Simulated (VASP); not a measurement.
# FeNi3: single point with PBE

The system is FeNi3.

```
Fe Ni
1.0
     3.42785    0.00000    0.00000
     0.00000    3.42785    0.00000
     0.00000    0.00000    3.42785
Fe Ni
1 3
Direct
  0.00000 0.00000 0.00000
  0.00000 0.50000 0.50000
  0.50000 0.50000 0.00000
  0.50000 0.00000 0.50000
```

```json
{
 "Program": "VASP 6.6.1",
 "Task": "single point",
 "Functional": "PBE",
 "Potentials or basis": "VASP PAW PBE potentials, release 64 (Fe, Ni)",
 "Cutoff": "520 eV",
 "k mesh": "12 × 12 × 12",
 "Occupations": "gaussian, width 0.1 eV",
 "Spin": "collinear spin, ferromagnetic start",
 "Starting moments": "[3.13, 0.75, 0.75, 0.75] μB",
 "Dipole correction": "no",
 "Further INCAR settings": "ALGO = Normal; EDIFF = 1e-06; NBANDS = 31"
}
```

* Pressure: 24.7 GPa
* Net moment: 4.69 μB per cell
* Site moments: Fe +2.79; Ni +0.63 μB
* Valence electrons inside the program's atomic spheres: Fe 7.31; Ni 9.53

Levels at points of the mesh, in eV from the Fermi level:
Spin up:
```csv
k point,band 18,band 19,band 20,band 21,band 22,band 23,band 24,band 25
"(0.00, 0.00, 0.00)",-0.60,-0.57,-0.57,-0.57,2.35,2.35,2.35,9.80
"(0.50, 0.00, 0.00)",-1.68,-1.38,-1.12,-0.60,-0.57,8.14,8.14,8.14
"(0.50, 0.50, 0.00)",-1.75,-1.64,-1.62,0.94,0.94,1.06,1.10,11.99
"(0.50, 0.50, 0.50)",-0.75,-0.75,-0.75,-0.63,-0.63,-0.63,-0.58,6.20
```
Spin down:
```
           k point  band 13  band 14  band 15  band 16  band 17  band 18  band 19  band 20  band 21  band 22
(0.00, 0.00, 0.00)    -0.01     0.31     0.31     0.31     1.08     1.08     1.39     1.39     1.39     2.41
(0.50, 0.00, 0.00)    -1.11    -1.11    -1.00    -0.47    -0.21    -0.21     0.31     0.49     0.64     1.36
(0.50, 0.50, 0.00)    -1.41    -1.41    -1.40    -0.92    -0.79     0.12     0.12     0.34     1.61     1.61
(0.50, 0.50, 0.50)    -0.68    -0.56    -0.56    -0.56     0.06     0.06     0.06     0.87     0.87     0.87
```

It took 3.6 min on 1 thread of AMD EPYC 7R43 64-Core Processor (Zen 3), on a shared host, peak memory 0.24 GiB.

Caveat: the cell stands under pressure.
